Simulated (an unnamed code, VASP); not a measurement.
# Two plane-wave programs on SiO2

```
Si O
1.0
     0.00000    2.21640    2.21640
     2.21640    0.00000    2.21640
     2.21640    2.21640    0.00000
Si O
1 2
Direct
  0.00000 0.00000 0.00000
  0.25000 0.25000 0.25000
  0.75000 0.75000 0.75000
```

Change from the starting cell: hydrostatic strain -2.1%.

Alike in both runs: task single point; functional HSE06; k mesh 6 × 6 × 6; no spin polarisation.

|  | VASP | unnamed code |
| --- | --- | --- |
| version | VASP 6.6.1 | unnamed code |
| potentials or method | VASP PAW PBE potentials, release 64 (Si, O) | plane waves, PAW |
| plane-wave cutoff (eV) | 520 | 420 |
| occupations | gaussian, width 0.01 eV | fixed |
| valence electrons in the cell | 16 | 16 |

VASP gave:

- gap on the k mesh at the Fermi level (eV): 3.66
- pressure (GPa): 18.5

Q: Which values does the unnamed code return?

A: gap on the k mesh at the Fermi level (eV): 3.69; pressure (GPa): 18.2.

The unnamed code's warnings: stress exchange threshold loose, stress scf threshold loose.

How long it took:

|  | VASP | unnamed code |
| --- | --- | --- |
| wall time | not given | 8.1 s |
| run on | 1 core | 4 threads |
| processor | Intel Xeon Platinum 8488C (Sapphire Rapids) | not recorded |
| launch command | `mpirun -np 1 vasp_std > vasp.out` | `dft run input.yaml --threads 4 --pin off --max-ram 3686MiB --backend cpu --events-out ev --progress --plain --runs-dir out` |

Each run was timed once on a host shared with other jobs, which can slow it. A run may also have computed things that aren't shown. The unnamed code was a development build. These times show the scale of the cost.
